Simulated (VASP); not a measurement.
Wanted: the native input for a VASP 6.6.1 run.

| Property | Result |
| --- | --- |
| Task | relaxation of the atoms |
| Functional | PBE |
| Dispersion | D3(BJ) |
| Potentials or basis | VASP PAW PBE potentials, release 64 (F, H) |
| Cutoff | 520 eV |
| k mesh | 1 × 1 × 1 |
| Occupations | gaussian, width 0.005 eV |
| Spin | no spin polarisation |
| Dipole correction | no |
| Further INCAR settings | ALGO = Normal; EDIFF = 1e-06; ISYM = 0; IBRION = 2; EDIFFG = -0.01; NSW = 100 |

The structure of FH lies in POSCAR:

```
HF
1.0
   15.0000000000      0.0000000000      0.0000000000
    0.0000000000     15.5000000000      0.0000000000
    0.0000000000      0.0000000000     16.0000000000
F H
1 1
Direct
    0.4767982093      0.4990469909      0.4839208543
    0.5232017907      0.5009530091      0.5160791457
```

These files were run (other wordings do the same):

INCAR

```
PREC     = Accurate       # precision mode
ENCUT    = 520            # plane-wave cutoff, eV
EDIFF    = 1E-6           # SCF threshold, eV
ISMEAR   = 0              # smearing method
SIGMA    = 0.005          # smearing width, eV
LREAL    = F              # projectors in reciprocal space
LASPH    = T              # aspherical terms in the spheres
NELM     = 80             # most SCF steps
ALGO     = Normal         # electronic algorithm
ISIF     = 2              # what is computed and relaxed
LWAVE    = F              # write WAVECAR
LCHARG   = F              # write CHGCAR
GGA      = PE             # functional
IVDW     = 12             # dispersion correction
IBRION   = 2              # ionic algorithm
NSW      = 100            # ionic steps
EDIFFG   = -0.01          # ionic threshold
ISYM     = 0
```

KPOINTS

```
regular mesh
0
Gamma
  1 1 1
```

Potentials or basis: VASP PAW PBE potentials, release 64 (F, H).

Launch:

```bash
$ cat potpaw_PBE.64/F/POTCAR potpaw_PBE.64/H/POTCAR > POTCAR
$ mpirun -np 1 vasp_gam > vasp.out
```

It gave:

```json
{
 "Energy gained by relaxing": "88.0 meV/atom",
 "Ionic steps": "18",
 "Largest force after relaxing": "0.009 eV/Å",
 "Gap between the frontier levels": "8.51 eV",
 "Dispersion energy per atom": "-0.002 eV"
}
```

Wall time 23 min on 1 thread of Intel(R) Xeon(R) Platinum 8488C (Sapphire Rapids), on a shared host, peak memory 2.1 GiB.
